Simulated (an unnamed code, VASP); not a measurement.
Two plane-wave programs on Pd

```
Pd
1.0
    -3.13202    3.12930    1.26832
     3.12930   -3.13202    1.26832
     1.59233    1.59233   -1.27330
Pd
2
Cartesian
  -1.5393 4.7213 -0.0050
  -0.7709 2.3605 0.6317
```

Alike in both runs: task single point; functional LDA; k mesh 16 × 16 × 15; occupations fermi-dirac, width 0.05 eV; collinear spin.

|  | VASP | unnamed code |
| --- | --- | --- |
| version | VASP 6.6.1 | unnamed code |
| potentials or method | VASP PAW LDA potentials, release 64 (Pd) | plane waves (420 eV) with PAW, scalar-relativistic |
| plane-wave cutoff (eV) | 520 | 420 |
| valence electrons in the cell | 20 | 36 |

```csv
,VASP,unnamed code,unnamed code less VASP
net moment per atom (μB),0.00,0.00,0.000
```

The unnamed code warns that its potentials were made for another functional, while VASP's fit it. LDA's correlation is that of Perdew and Zunger in VASP and of Perdew and Wang (1992) in the unnamed code. VASP's potentials hold 20 valence electrons a cell and the unnamed code's 36, so a difference there can come from the potentials and not from the codes. The unnamed code's warnings: seeded moment not kept.

Run times:

- unnamed code: 59 s of wall time on 2 threads of an AMD EPYC 7R13 (Zen 3).

Each time is that of a single run on a shared host, so it is rough. A run may also have computed things that aren't shown. The unnamed code was a development build.
